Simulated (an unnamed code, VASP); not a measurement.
Given: the input of a run of the unnamed code on FeO.

The input input.yaml:

```yaml
crystal:
  lattice:
    - [0.0, 2.1554, 2.1554]
    - [2.1554, 0.0, 2.1554]
    - [2.1554, 2.1554, 0.0]
  atoms:
    - { symbol: Fe, position: [0.0, 0.0, 0.0], spin: 3.0 }
    - { symbol: O, position: [0.5, 0.5, 0.5] }
kpoints:
  mp_grid: { grid: [11, 11, 11] }
scf:
  occupations: { method: fermi_dirac, width: 0.05 }
hamiltonian:
  xc: revpbe
  dispersion: d3bj
  pseudopotentials: { kind: all_electron, lapw: { basis_error: 0.001 } }
magnetization:
  spin_polarized: true
output:
  forces: true
  stress: true
relax:
  f_tol: 0.02
  max_steps: 60
  cell: {}
```

Potentials or basis: all-electron LAPW, scalar-relativistic.

Run with:

```console
$ dft run input.yaml --threads 2 --pin off --max-ram 6144MiB --backend cpu --events-out ev --progress --plain --runs-dir out
```

**Question.** Set up the same calculation for VASP 6.6.1. Potentials there: VASP PAW PBE potentials, release 64 (Fe, O).

**Answer.** As run (the cutoff follows the program's own potentials):

File INCAR:

```
  PREC = Accurate
  ENCUT = 600
  EDIFF = 1E-7
  ISMEAR = -1
  SIGMA = 0.05
  LREAL = False
  LASPH = True
  NELM = 150
  ALGO = Normal
  ISIF = 3
  LWAVE = False
  LCHARG = False
  ISPIN = 2
  MAGMOM = 3 0
  LORBIT = 11
  LMAXMIX = 4
  GGA = RE
  IVDW = 12
  IBRION = 2
  NSW = 80
  EDIFFG = -0.02
```

Contents of KPOINTS:

```
regular mesh
0
Gamma
  11 11 11
```

POSCAR

```
FeO
1.0
    0.0000000000      2.1554000000      2.1554000000
    2.1554000000      0.0000000000      2.1554000000
    2.1554000000      2.1554000000      0.0000000000
Fe O
1 1
Direct
    0.0000000000      0.0000000000      0.0000000000
    0.5000000000      0.5000000000      0.5000000000
```

Potentials or basis: VASP PAW PBE potentials, release 64 (Fe, O).

Run with:

```sh
$ cat potpaw_PBE.64/Fe/POTCAR potpaw_PBE.64/O/POTCAR > POTCAR
$ mpirun -np 1 vasp_std > vasp.out
```

Both were run:

|  | VASP | unnamed code | unnamed code less VASP |
| --- | --- | --- | --- |
| net moment per atom (μB) | 2.00 | 2.00 | 0.000 |
| size of the moment on the site where the two differ most (μB) | 0.30 | 0.32 | +0.015 |
| relaxed volume (Å³/atom) | 9.86 | 9.86 | -0.003 |
| relaxed length of the cell vector where the two differ most (Å) | 3.033 | 3.033 | -0.0003 |

VASP's potentials were made for PBE, not for revPBE. Site moments also hang on the region over which each program counts them. The unnamed code ran all-electron here, and VASP with PAW potentials.

Time and hardware:

|  | unnamed code | VASP |
| --- | --- | --- |
| wall time | 33 s | not given |
| run on | 2 threads | 1 core |
| processor | Arm Neoverse V1 | Intel Xeon 8259CL |
| launch command | `dft run input.yaml --threads 2 --pin off --max-ram 6144MiB --backend cpu --events-out ev --progress --plain --runs-dir out` | `mpirun -np 1 vasp_std > vasp.out` |

Each time is that of a single run on a host shared with other jobs, which can slow it. The unnamed code's time covers its whole relaxation, of 4 steps. The unnamed code was a development build. These times show the scale of the cost.
